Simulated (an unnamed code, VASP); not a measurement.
One calculation of CoCN, two programs

```
Co C N
1.0
     1.40199    0.80944    3.60704
    -1.40199    0.80944    3.60704
     0.00000   -1.61888    3.60704
Co C N
1 1 1
Cartesian
  0.0000 0.0000 10.7940
  0.0000 0.0000 6.0070
  0.0000 0.0000 4.7414
```

Alike in both runs: task single point; functional PBE; k mesh 6 × 6 × 6; occupations gaussian, width 0.029 eV; no spin polarisation.

|  | VASP | unnamed code |
| --- | --- | --- |
| version | VASP 6.6.1 | unnamed code |
| potentials or method | VASP PAW PBE potentials, release 64 (Co, C, N), cutoff 600 eV | scalar-relativistic, plane waves, PAW |
| valence electrons in the cell | 18 | 26 |

```csv
,VASP,unnamed code,unnamed code less VASP
gap on the k mesh at the Fermi level (eV),none,none,-
pressure (GPa),-0.7,-0.8,-0.02
"traceless stress, the component that is largest in VASP (GPa)",0.26,0.19,-0.063
rms of the force components (eV/Å),0.073,0.090,+0.0163
```

Atom by atom the forces differ by 0.017 eV/Å (rms over components). A gap of «none» marks a metal or a gap that the smearing closes. The functional is the same, so the differences come from potentials, cutoffs and numerics. VASP's potentials hold 18 valence electrons a cell and the unnamed code's 26, so a difference there can come from the potentials and not from the codes.

The k mesh is coarse, so the values compare programs but aren't converged.

How long it took:

|  | VASP | unnamed code |
| --- | --- | --- |
| wall time | not given | 3.6 s |
| run on | 1 core | 1 thread |
| processor | Intel Xeon 6975P-C | not recorded |
| launch command | `mpirun -np 1 vasp_std > vasp.out` | `dft run input.yaml --threads 1 --pin off --max-ram 1331MiB --backend cpu --events-out ev --progress --plain --runs-dir out` |

Each time is that of a single run on a shared host, so it is rough. A time includes anything else that the run computed. The unnamed code was a development build. These times show the scale of the cost.
